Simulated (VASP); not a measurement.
# Ge (P6_3/mmc) in VASP: notebook

Runs on Ge. Level: r2SCAN. Tasks: single point.

Program: VASP 6.6.1. These are calculated values, not measurements. Logs are shortened: lines on timing, memory, paths and dates and some standing lists are left out, and cuts for length are marked.

### 1 The cell of the first run

It takes space group P6_3/mmc (No. 194, hexagonal). The conventional cell has a = 4.218 Å, b = 4.218 Å, c = 5.925 Å, α = 90.00°, β = 90.00°, γ = 120.00°. Ge (site symmetry 3m) has 4 Ge at 2.22 to 2.55 Å within 2.9 Å.

This isn't the form of Ge at room conditions, which is diamond.

### 2 Single point, r2SCAN

Input file POSCAR:

```
Ge
1.0
    4.2180752455      0.0000000000      0.0000000000
   -2.1090376228      3.6529603176      0.0000000000
    0.0000000000      0.0000000000      5.9247255602
Ge
4
Direct
    0.6666666667      0.3333333333      0.0629814343
    0.3333333333      0.6666666667      0.5629814343
    0.6666666667      0.3333333333      0.4370185657
    0.3333333333      0.6666666667      0.9370185657
```

Input file INCAR.step1:

```
PREC = Accurate ; ENCUT = 520
ISMEAR = 0 ; SIGMA = 0.03
LREAL = F ; LASPH = T
NELM = 100 ; NBANDS = 36
GGA = PE ; ALGO = Normal
EDIFF = 1E-4 ; LWAVE = T
LCHARG = F
```

Input file INCAR.step2:

```
PREC = Accurate ; ENCUT = 520
EDIFF = 1E-6 ; ISMEAR = 0
SIGMA = 0.03 ; LREAL = F
LASPH = T ; NELM = 100
ALGO = Normal ; ISIF = 2
LWAVE = F ; LCHARG = F
METAGGA = R2SCAN ; LMIXTAU = T
NBANDS = 36 ; ISTART = 1
```

Input file KPOINTS:

```
regular mesh
0
Gamma
  12 12 6
```

Potentials or basis: VASP PAW PBE potentials, release 64 (Ge_d).

Command:

```sh
$ cat potpaw_PBE.64/Ge_d/POTCAR > POTCAR
$ cp INCAR.step1 INCAR
$ mpirun -np 1 vasp_std > vasp.out
$ cp INCAR.step2 INCAR
$ mpirun -np 1 vasp_std > vasp.out
```

OUTCAR:

```text
PREC = Accurate
   ENCUT = 520
   EDIFF = 1E-6
   ISMEAR = 0
   LREAL = F
   LASPH = T
   NELM = 100
   ISIF = 2
   METAGGA = R2SCAN
   ISTART = 1

 ion  position               nearest neighbor table
   1  0.667  0.333  0.063-   3 2.22   4 2.55   4 2.55   4 2.55
   2  0.333  0.667  0.563-   4 2.22   3 2.55   3 2.55   3 2.55
   3  0.667  0.333  0.437-   1 2.22   2 2.55   2 2.55   2 2.55
   4  0.333  0.667  0.937-   2 2.22   1 2.55   1 2.55   1 2.55

  LATTYP: Found a hexagonal cell.
 ALAT       =     4.2180752455
 C/A-ratio  =     1.4046040470

  Lattice vectors:

 A1 = (   4.2180752455,   0.0000000000,   0.0000000000)
 A2 = (  -2.1090376228,   3.6529603176,   0.0000000000)
 A3 = (   0.0000000000,   0.0000000000,   5.9247255602)

Analysis of symmetry for initial positions (statically):
=====================================================================
 Subroutine PRICEL returns:
 Original cell was already a primitive cell.

 Routine SETGRP: Setting up the symmetry group for a
 hexagonal supercell.

 Subroutine GETGRP returns: Found 24 space group operations
 (whereof 12 operations were pure point group operations)
 out of a pool of 24 trial point group operations.

The static configuration has the point symmetry D_3d.
 The point group associated with its full space group is D_6h.

Analysis of symmetry for dynamics (positions and initial velocities):
=====================================================================
 Subroutine PRICEL returns:
 Original cell was already a primitive cell.

 Routine SETGRP: Setting up the symmetry group for a
 hexagonal supercell.

 Subroutine GETGRP returns: Found 24 space group operations
 (whereof 12 operations were pure point group operations)
 out of a pool of 24 trial point group operations.

The dynamic configuration has the point symmetry D_3d.
 The point group associated with its full space group is D_6h.

 Subroutine INISYM returns: Found 24 space group operations
 (whereof 12 operations are pure point group operations),
 and found     1 'primitive' translations

----------------------------------------------------------------------------------------

                                     Primitive cell

  volume of cell :      91.2909

  direct lattice vectors                    reciprocal lattice vectors
     4.218075245  0.000000000  0.000000000     0.237074955  0.136875289  0.000000000
    -2.109037623  3.652960318  0.000000000     0.000000000  0.273750578  0.000000000
     0.000000000  0.000000000  5.924725560     0.000000000  0.000000000  0.168784189

  length of vectors
     4.218075245  4.218075245  5.924725560     0.273750578  0.273750578  0.168784189

  position of ions in fractional coordinates (direct lattice)
     0.666666667  0.333333333  0.062981434
     0.333333333  0.666666667  0.562981434
     0.666666667  0.333333333  0.437018566
     0.333333333  0.666666667  0.937018566

  ion indices of the primitive-cell ions
   primitive index   ion index
                 1           1
                 2           2
                 3           3
                 4           4

----------------------------------------------------------------------------------------

 KPOINTS: regular mesh

Automatic generation of k-mesh.
 Grid dimensions read from file:
 generate k-points for:   12   12    6

 Generating k-lattice:

  Cartesian coordinates                     Fractional coordinates (reciprocal lattice)
     0.019756246  0.011406274  0.000000000     0.083333333  0.000000000  0.000000000
     0.000000000  0.022812548  0.000000000     0.000000000  0.083333333  0.000000000
     0.000000000  0.000000000  0.028130698     0.000000000  0.000000000  0.166666667

  Length of vectors
     0.022812548  0.022812548  0.028130698

  Shift w.r.t. Gamma in fractional coordinates (k-lattice)
     0.000000000  0.000000000  0.000000000

 Subroutine IBZKPT returns following result:
 ===========================================

 Found     76 irreducible k-points:

 Following reciprocal coordinates:
            Coordinates               Weight
  0.000000  0.000000  0.000000      1.000000
  0.083333 -0.000000  0.000000      6.000000
  0.166667  0.000000  0.000000      6.000000
  0.250000 -0.000000  0.000000      6.000000
  0.333333 -0.000000  0.000000      6.000000
  0.416667 -0.000000  0.000000      6.000000
[... 16 lines left out ...]
  0.250000 -0.000000  0.166667     12.000000
  0.333333 -0.000000  0.166667     12.000000
 [... further k-points ...]
   k-points           NKPTS =     76   k-points in BZ     NKDIM =     76   number of bands    NBANDS=     36
   number of dos      NEDOS =    301   number of ions     NIONS =      4
   total plane-waves  NPLWV =  49152
   dimension x,y,z NGX =    32 NGY =   32 NGZ =   48
   dimension x,y,z NGXF=    64 NGYF=   64 NGZF=   96
   ions per type =               4
   NGX,Y,Z   is equivalent  to a cutoff of  12.61, 12.61, 13.47 a.u.
   NGXF,Y,Z  is equivalent  to a cutoff of  25.22, 25.22, 26.94 a.u.
 SYSTEM =  unknown system
   PREC   = accura    normal or accurate (medium, high low for compatibility)
   ISTART =      1    job   : 0-new  1-cont  2-samecut
   ICHARG =      0    charge: 1-file 2-atom 10-const
   ISPIN  =      1    spin polarized calculation?
   LNONCOLLINEAR =      F non collinear calculations
   LSORBIT =      F    spin-orbit coupling
   LASPH  =      T    aspherical Exc in radial PAW
   ENCUT  =  520.0 eV  38.22 Ry    6.18 a.u.   7.84  7.84 11.02*2*pi/ulx,y,z
   NELM   =    100;   NELMIN=  2; NELMDL=  0     # of ELM steps
   EDIFF  = 0.1E-05   stopping-criterion for ELM
   LREAL  =      F    real-space projection
   EDIFFG = 0.1E-04   stopping-criterion for IOM
   NSW    =      0    number of steps for IOM
   IBRION =     -1    ionic relax: 0-MD 1-quasi-New 2-CG
   NFREE  =      0    steps in history (QN), initial steepest desc. (CG)
   ISIF   =      2    stress and relaxation
   ISYM   =      2    0-nonsym 1-usesym 2-fastsym
   POTIM  = 0.5000    time-step for ionic-motion
   TEBEG  =    0.0;   TEEND  =   0.0 temperature during run
   PSTRESS=    0.0 pullay stress
   NELECT =      56.0000    total number of electrons
   NUPDOWN=      -1.0000    fix difference up-down
   EMIN   =  10.00;   EMAX   =-10.00  energy-range for DOS
   EFERMI =   0.00;   METHOD = LEGACY
   ISMEAR =     0;   SIGMA  =   0.03  broadening in eV -4-tet -1-fermi 0-gaus
   EFERMI_NEDOS =   21; number of points for ismear=-14 and -15
   IALGO  =     38    algorithm
   IMIX   =      4    mixing-type and parameters
     AMIX     =   0.40;   BMIX     =  1.00
     AMIX_MAG =   1.60;   BMIX_MAG =  1.00
  volume/ion in A,a.u.               =      22.82       154.02
  Fermi-wavevector in a.u.,A,eV,Ry     =   1.391004  2.628616 26.325800  1.934892
  Thomas-Fermi vector in A             =   2.514885
   LORBIT       =      0    0 simple, 1 ext, 2 COOP (PROOUT), +10 PAW based schemes
   METAGGA = R2SCAN    functional components
   LHFCALC =     F    Hartree Fock is set to
   AEXX    =    0.0000 exact exchange contribution
   IVDW    =     0    specifies the selected vdW correction
   LEPSILON=     F    determine dielectric tensor
   LRPA    =     F    only Hartree local field effects (RPA)
 non-spin polarized calculation
 Gauss-broadening in eV      SIGMA  =   0.03
  energy-cutoff  :      520.00
  volume of cell :       91.29
 maximum number of plane-waves:      2477
 NGX is ok and might be reduce to    32

 number of electron      56.0000003 magnetization

 Free energy of the ion-electron system (eV)
  ---------------------------------------------------
  ext. energy  EPLUGINS =         0.00000000
  ---------------------------------------------------
  free energy    TOTEN  =       -54.33506618 eV

  energy without entropy =      -54.33498501  energy(sigma->0) =      -54.33502560

 E-fermi :   4.6280     XC(G=0): -10.7503

 val. band max:        4.5667085614   @ k =   0.0833  -0.0000   0.1667
 cond. band min:       4.6486267283   @ k =   0.1667   0.0000   0.0000
 fundamental gap:      0.0819181669
 Fermi energy:         4.6280495824

 k-point     1 :       0.0000    0.0000    0.0000
  band No.  band energies     occupation
      1     -20.9504      2.00000
      2     -20.9153      2.00000
      3     -20.7978      2.00000
      4     -20.7978      2.00000
      5     -20.7780      2.00000
      6     -20.7780      2.00000
[... 28 lines left out ...]
     35      10.3750      0.00000
     36      10.9386      0.00000

 k-point     2 :       0.0833   -0.0000    0.0000
  band No.  band energies     occupation
      1     -20.9508      2.00000
      2     -20.9178      2.00000
      3     -20.7994      2.00000
      4     -20.7952      2.00000
      5     -20.7755      2.00000
      6     -20.7742      2.00000
[... 28 lines left out ...]
     35      10.4525      0.00000
     36      10.9119      0.00000

 k-point     3 :       0.1667    0.0000    0.0000
  band No.  band energies     occupation
      1     -20.9518      2.00000
      2     -20.9241      2.00000
      3     -20.8021      2.00000
      4     -20.7882      2.00000
      5     -20.7706      2.00000
      6     -20.7638      2.00000
[... 28 lines left out ...]
     35      10.7097      0.00000
     36      10.8033      0.00000
[... 742 lines left out ...]
 k-point    23 :       0.2500   -0.0000    0.1667
  band No.  band energies     occupation
      1     -20.9495      2.00000
      2     -20.9307      2.00000
      3     -20.8009      2.00000
      4     -20.7779      2.00000
      5     -20.7672      2.00000
      6     -20.7543      2.00000
[... 28 lines left out ...]
     35      11.3306      0.00000
     36      11.4683      0.00000

 k-point    24 :       0.3333   -0.0000    0.1667
  band No.  band energies     occupation
      1     -20.9504      2.00000
      2     -20.9367      2.00000
      3     -20.8011      2.00000
      4     -20.7660      2.00000
      5     -20.7655      2.00000
      6     -20.7437      2.00000
[... 28 lines left out ...]
     35      12.1187      0.00000
     36      12.5596      0.00000

 [... further k-points ...]

------------------------ aborting loop because EDIFF is reached ----------------------------------------

  FORCE on cell =-STRESS in cart. coord.  units (eV):
  Direction    XX          YY          ZZ          XY          YZ          ZX
  --------------------------------------------------------------------------------------
  -------------------------------------------------------------------------------------
  Total       -4.7615352     -4.7615352     16.6422778      0.0000000     -0.0000000      0.0000000
  in kB      -83.5660876    -83.5660876    292.0759743      0.0000000     -0.0000000      0.0000000
  external PRESSURE =      41.6479330 kB  Pullay stress =       0.0000000 kB

 VOLUME and BASIS-vectors are now :
 -----------------------------------------------------------------------------
  energy-cutoff  :      520.00
  volume of cell :       91.29
      direct lattice vectors                 reciprocal lattice vectors
     4.218075245  0.000000000  0.000000000     0.237074955  0.136875289  0.000000000
    -2.109037623  3.652960318  0.000000000     0.000000000  0.273750578  0.000000000
     0.000000000  0.000000000  5.924725560     0.000000000  0.000000000  0.168784189

 POSITION                                       TOTAL-FORCE (eV/Angst)
 -----------------------------------------------------------------------------------
      2.10904      1.21765      0.37315        -0.000000      0.000000     -2.551125
     -0.00000      2.43531      3.33551         0.000000     -0.000000     -2.551125
      2.10904      1.21765      2.58922        -0.000000      0.000000      2.551125
     -0.00000      2.43531      5.55158         0.000000     -0.000000      2.551125
 -----------------------------------------------------------------------------------
    total drift:                               -0.000000      0.000000     -0.000000

  FREE ENERGIE OF THE ION-ELECTRON SYSTEM (eV)
  ---------------------------------------------------
  free  energy   TOTEN  =       -54.3350661786 eV

  energy  without entropy=      -54.3349850115  energy(sigma->0) =      -54.33502560
```

Run time: 11 min. Hardware: 1 thread of AMD EPYC 9R45 (Zen 5), shared host; peak memory 0.3 GiB.

Results:

```
Free energy            : -54.3351 eV
Pressure               : 4.2 GPa
Largest force          : 2.551 eV/Å
Band gap on the k mesh : zero (bands 28 and 29 overlap by 0.82 eV)
```

Forces on the atoms (eV/Å):
```
Ge   0.000  0.000 -2.551
Ge   0.000  0.000 -2.551
Ge   0.000  0.000  2.551
Ge   0.000  0.000  2.551
```

Levels at points of the mesh, in eV from the Fermi level:
```csv
k point,band 24,band 25,band 26,band 27,band 28,band 29,band 30,band 31,band 32,band 33
"(0.00, 0.00, 0.00)",-2.27,-2.27,-1.15,-0.25,0.35,0.47,0.47,1.63,1.63,5.14
"(0.50, 0.00, 0.00)",-6.05,-4.83,-3.63,-3.04,-0.89,0.11,2.48,3.42,4.17,7.50
"(0.00, 0.00, 0.50)",-4.50,-1.32,-1.32,-1.32,-1.32,0.35,0.35,3.29,3.29,3.29
"(0.50, 0.00, 0.50)",-7.86,-2.63,-2.63,-1.93,-1.93,0.88,0.88,3.40,3.40,6.76
```

Caveat: the stress differs along the axes, from -8 to 29 GPa; the PAW data sets were made with another functional, which shifts forces and pressure a little.

### 3 Single point, r2SCAN

Input file POSCAR:

```
Ge
1.0
    3.7600493874      0.0000000000      0.0000000000
   -1.8800246937      3.2562982890      0.0000000000
    0.0000000000      0.0000000000      7.4560667102
Ge
4
Direct
    0.6666666667      0.3333333333      0.0629814343
    0.3333333333      0.6666666667      0.5629814343
    0.6666666667      0.3333333333      0.4370185657
    0.3333333333      0.6666666667      0.9370185657
```

Input file INCAR.step1:

```
SYSTEM = Ge
  PREC = Accurate
  ENCUT = 520
  ISMEAR = 0
  SIGMA = 0.03
  LREAL = .False.
  LASPH = .True.
  NELM = 60
  NBANDS = 36
  GGA = PE
  ALGO = Normal
  EDIFF = 1E-4
  LWAVE = .True.
  LCHARG = .False.
```

Input file INCAR.step2:

```
SYSTEM = Ge
  PREC = Accurate
  ENCUT = 520
  EDIFF = 1E-6
  ISMEAR = 0
  SIGMA = 0.03
  LREAL = .False.
  LASPH = .True.
  NELM = 60
  ALGO = Normal
  ISIF = 2
  LWAVE = .False.
  LCHARG = .False.
  METAGGA = R2SCAN
  LMIXTAU = .True.
  NBANDS = 36
  ISTART = 1
```

Input file KPOINTS:

```
Automatic mesh
0
Gamma
  12 12 6
  0 0 0
```

Potentials or basis: VASP PAW PBE potentials, release 64 (Ge_d).

Command:

```sh
$ cat potpaw_PBE.64/Ge_d/POTCAR > POTCAR
$ cp INCAR.step1 INCAR
$ mpirun -np 1 vasp_std > vasp.out
$ cp INCAR.step2 INCAR
$ mpirun -np 1 vasp_std > vasp.out
```

It took 8.3 min on 1 thread of AMD EPYC 9R45 (Zen 5), shared host; peak memory 0.29 GiB.

The run converged. Its results:

```
Free energy            : -54.4439 eV
Pressure               : 3.9 GPa
Largest force          : 0.828 eV/Å
Band gap on the k mesh : zero (bands 28 and 29 overlap by 0.72 eV)
```

Forces on the atoms (eV/Å):
```
Ge   0.000  0.000  0.828
Ge   0.000  0.000  0.828
Ge   0.000  0.000 -0.828
Ge   0.000  0.000 -0.828
```

Stress tensor (GPa, compression positive):
```
 11.80   0.00   0.00
  0.00  11.80   0.00
  0.00   0.00 -12.05
```

Levels at points of the mesh, in eV from the Fermi level:
```csv
k point,band 24,band 25,band 26,band 27,band 28,band 29,band 30,band 31,band 32,band 33
"(0.00, 0.00, 0.00)",-1.30,-0.50,-0.38,-0.38,0.49,0.49,2.34,3.37,3.69,3.69
"(0.50, 0.00, 0.00)",-7.46,-4.24,-2.42,-2.41,-1.54,1.02,1.80,3.45,3.52,3.59
"(0.00, 0.00, 0.50)",-5.28,0.00,0.00,0.00,0.00,2.75,2.75,4.39,4.39,4.39
"(0.50, 0.00, 0.50)",-8.11,-2.82,-2.82,-2.03,-2.03,0.46,0.46,2.62,2.62,6.70
```

Caveat: the stress differs along the axes, from -12 to 12 GPa; semilocal functionals underestimate gaps, and a narrow one can read as zero; the PAW data sets were made with another functional, which shifts forces and pressure a little.

The gap in the log of VASP goes by the Fermi energy; the results here count the filled bands.